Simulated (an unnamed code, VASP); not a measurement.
**One calculation of MgZn2O3, two programs**

The input INCAR:

```
ALGO     = Normal         # electronic algorithm
EDIFF    = 1E-7           # SCF threshold, eV
ENCUT    = 520            # plane-wave cutoff, eV
GGA      = PE             # functional
ISIF     = 2              # what is computed and relaxed
ISMEAR   = 0              # smearing method
LASPH    = True           # aspherical terms in the spheres
LCHARG   = False          # write CHGCAR
LREAL    = False          # projectors in reciprocal space
LWAVE    = False          # write WAVECAR
NBANDS   = 31             # bands
NELM     = 100            # most SCF steps
PREC     = Accurate       # precision mode
SIGMA    = 0.1            # smearing width, eV
```

File KPOINTS:

```
k-points
0
Gamma
  6 6 4
```

File POSCAR:

```
MgZn2O3
1.0
    3.7536207900      0.0000000000      0.0000000000
   -1.8768104000      3.2507309600      0.0000000000
    0.0000000000      0.0000000000      6.2600583700
Mg Zn O
1 2 3
Direct
    0.0000000000      0.0000000000      0.0000000000
    0.3333333300      0.6666666700      0.2900098600
    0.3333333300      0.6666666700      0.7099901400
    0.6666666700      0.3333333300      0.0000000000
    0.0000000000      0.0000000000      0.5000000000
    0.3333333300      0.6666666700      0.0000000000
```

Input for the unnamed code:

```yaml
crystal:
  lattice:
    - [3.75362079, 0.0, 0.0]
    - [-1.8768104, 3.25073096, 0.0]
    - [0.0, 0.0, 6.26005837]
  atoms:
    - { symbol: Mg, position: [0.0, 0.0, 0.0] }
    - { symbol: Zn, position: [0.33333333, 0.66666667, 0.29000986] }
    - { symbol: Zn, position: [0.33333333, 0.66666667, 0.70999014] }
    - { symbol: O, position: [0.66666667, 0.33333333, 0.0] }
    - { symbol: O, position: [0.0, 0.0, 0.5] }
    - { symbol: O, position: [0.33333333, 0.66666667, 0.0] }
basis:
  ecutwfc: 420
kpoints:
  mp_grid: { grid: [6, 6, 4] }
hamiltonian:
  xc: pbe
scf:
  occupations: { method: gaussian, width: 0.1 }
  lower_state_search: "off"
output:
  forces: true
  stress: true
  eigenvalues: true
```

Alike in both runs: task single point; functional PBE; k mesh 6 × 6 × 4; occupations gaussian, width 0.1 eV; no spin polarisation.

```csv
,VASP,unnamed code
version,VASP 6.6.1,unnamed code
potentials or method,"VASP PAW PBE potentials, release 64 (Mg, Zn, O), cutoff 520 eV","scalar-relativistic, plane waves, PAW"
valence electrons in the cell,44,52
```

```tsv
	VASP	unnamed code	unnamed code less VASP
gap on the k mesh at the Fermi level (eV)	none	none	-
pressure (GPa)	4.1	3.9	-0.20
traceless stress, the component that is largest in VASP (GPa)	-2.45	-3.38	-0.935
rms of the force components (eV/Å)	1.040	0.993	-0.0479
```

Atom by atom the forces differ by 0.048 eV/Å (rms over components). A gap of «none» marks a metal or a gap that the smearing closes. The functional is the same, so the differences come from potentials, cutoffs and numerics. VASP's potentials hold 44 valence electrons a cell and the unnamed code's 52, so a difference there can come from the potentials and not from the codes.

Run times:

|  | unnamed code | VASP |
| --- | --- | --- |
| wall time | 5.5 s | not given |
| run on | 1 thread | 1 core |
| processor | AMD EPYC 7R43 (Zen 3) | Intel Xeon Platinum 8488C (Sapphire Rapids) |
| launch command | `dft run input.yaml --threads 1 --pin off --max-ram 2560MiB --backend cpu --events-out ev --progress --plain --runs-dir out` | `mpirun -np 1 vasp_std > vasp.out` |

Each time is that of a single run on a host shared with other jobs, which can slow it. A time includes anything else that the run computed. The unnamed code was a development build.
